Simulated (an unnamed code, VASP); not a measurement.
**Two plane-wave programs on Sr2SO**

```
CELL_PARAMETERS angstrom
4.04324 0.00000 0.00000
0.00000 4.04324 0.00000
0.00000 0.00000 5.71800
ATOMIC_POSITIONS crystal
Sr 0.00000 0.00000 0.00000
Sr 0.50000 0.50000 0.50000
S 0.00000 0.00000 0.50000
O 0.50000 0.50000 0.00000
```

Alike in both runs: task single point; functional RPBE; k mesh 4 × 4 × 4; no spin polarisation.

|  | VASP | unnamed code |
| --- | --- | --- |
| version | VASP 6.6.1 | unnamed code |
| potentials or method | VASP PAW PBE potentials, release 64 (Sr_sv, S, O), cutoff 520 eV | plane waves, PAW |
| occupations | gaussian, width 0.01 eV | fixed |
| valence electrons in the cell | 32 | 32 |

VASP gave:

| Property | Result |
| --- | --- |
| pressure (GPa) | 2.2 |

Question: What did the unnamed code give for the same quantities?

Answer: Pressure (GPa): 1.9.

VASP's potentials were made for PBE, not for RPBE.
